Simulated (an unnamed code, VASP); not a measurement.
**One calculation of CsCl, two programs**

```
Cs Cl
1.0
     4.20565    0.00000    0.00000
     0.00000    4.20565    0.00000
     0.00000    0.00000    4.20565
Cs Cl
1 1
Direct
  0.00000 0.00000 0.00000
  0.50000 0.50000 0.50000
```

Alike in both runs: functional PBE; k mesh 6 × 6 × 6; occupations gaussian, width 0.02 eV; no spin polarisation.

The unnamed code relaxed the structure, and its values are those at the end. VASP's run is a single point on that final structure, the one shown.

|  | VASP | unnamed code |
| --- | --- | --- |
| version | VASP 6.6.1 | unnamed code |
| potentials or method | VASP PAW PBE potentials, release 64 (Cs_sv, Cl), cutoff 500 eV | scalar-relativistic, plane waves, PAW |
| valence electrons in the cell | 16 | 16 |

The unnamed code gave:

| Property | Result |
| --- | --- |
| gap on the k mesh at the Fermi level (eV) | 5.01 |
| least direct gap on the mesh (eV) | 5.01 |
| pressure (GPa) | 0.0 |

Q: What did VASP give for the same quantities?

A: gap on the k mesh at the Fermi level (eV): 5.00; least direct gap on the mesh (eV): 5.00; pressure (GPa): 0.0.

Neither program's run includes spin-orbit coupling.

Cost of the runs:

- unnamed code: 6.6 s of wall time on 1 thread of an Intel Xeon Platinum 8259CL (Skylake/Cascade Lake), started by `dft run input.yaml --threads 1 --pin off --max-ram 2560MiB --backend cpu --events-out ev --progress --plain --runs-dir out`.

Each run was timed once on a shared host, so it is rough. The unnamed code's time covers its whole relaxation, of 5 steps. The unnamed code was a development build. These times show the scale of the cost.
